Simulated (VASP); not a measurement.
Crystal: LiTlS2.

```xyz
4
Lattice="4.0645 0.0000 0.0000 -2.0322 3.5199 0.0000 0.0000 0.0000 6.7715" Properties=species:S:1:pos:R:3 pbc="T T T"
Li    0.0000    2.3466   -0.2018
Tl    2.0322    1.1733    3.6121
S     0.0000    2.3466    2.4118
S     2.0322    1.1733    6.0280
```

This cell differs from its parent crystal: uniaxial z strain +1.2%.

Base run:

- Program: VASP 6.6.1
- Functional: PBE
- Potentials or basis: VASP PAW PBE potentials, release 64 (Li_sv, Tl_d, S)
- Cutoff: 520 eV
- k mesh: 12 × 12 × 4
- Occupations: fermi-dirac, width 0.02 eV
- Spin: no spin polarisation

Its results: band gap on the k mesh 0.09 eV; largest force 0.185 eV/Å.

Q: The run is repeated on the same cell with these changes: functional from PBE to r2SCAN; further incar settings from ALGO = Fast; EDIFF = 1e-07; NBANDS = 22 to ALGO = Normal; EDIFF = 1e-07; NBANDS = 22. What comes out?

A: Band gap on the k mesh 0.36 eV; largest force 0.044 eV/Å.

Caveats: spin-orbit coupling is left out, which moves the levels of the heavy elements; the PAW data sets were made with another functional, which shifts forces and pressure a little (at least some runs).

A k mesh can miss the band edges.

Wall times with 4 atoms in the input: PBE single point, 2 min; r2SCAN single point, 5.7 min. They ran on one MPI rank of Intel Xeon 6975P-C (Granite Rapids). Launch command: `mpirun -np 1 vasp_std > vasp.out`. Each time covers all that its run computed. The hosts were shared with other jobs.
